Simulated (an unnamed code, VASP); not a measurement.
# WSe2 in VASP and in the unnamed code

```
W Se
1.0
     3.29000    0.00000    0.00000
    -1.64500    2.84922    0.00000
     0.00000    0.00000   12.97000
W Se
2 4
Direct
  0.33333 0.66667 0.25000
  0.66667 0.33333 0.75000
  0.33333 0.66667 0.62100
  0.66667 0.33333 0.12100
  0.33333 0.66667 0.87900
  0.66667 0.33333 0.37900
```

Alike in both runs: task relaxation of cell and atoms; functional PBE; k mesh 9 × 9 × 2; occupations gaussian, width 0.02 eV; no spin polarisation.

|  | VASP | unnamed code |
| --- | --- | --- |
| version | VASP 6.6.1 | unnamed code |
| potentials or method | VASP PAW PBE potentials, release 64 (W_sv, Se) | scalar-relativistic, plane waves, PAW |
| plane-wave cutoff (eV) | 600 | 420 |
| valence electrons in the cell | 52 | 92 |

```tsv
	VASP	unnamed code	unnamed code less VASP
gap on the k mesh at the Fermi level, each at its own relaxed structure (eV)	1.51	1.53	+0.019
relaxed volume (Å³/atom)	23.70	24.20	+0.496
relaxed length of the cell vector where the two differ most in proportion (Å)	14.877	15.202	+0.3255
```

VASP's potentials hold 52 valence electrons a cell and the unnamed code's 92, so a difference there can come from the potentials and not from the codes.

Neither program's run includes spin-orbit coupling. Noted on VASP's run: the volume moved by over 15 %.

Run times:

|  | VASP | unnamed code |
| --- | --- | --- |
| wall time | not given | 36 s |
| run on | 1 core | 4 threads |
| processor | Intel Xeon Platinum 8375C (Ice Lake) | Arm Neoverse V2 |
| launch command | `mpirun -np 1 vasp_std > vasp.out` | `dft run input.yaml --threads 4 --pin off --max-ram 8192MiB --backend cpu --events-out ev --progress --plain --runs-dir out` |

Each run was timed once on a host shared with other jobs, which can slow it. The unnamed code's time covers its whole relaxation, of 14 steps. The unnamed code was a development build.
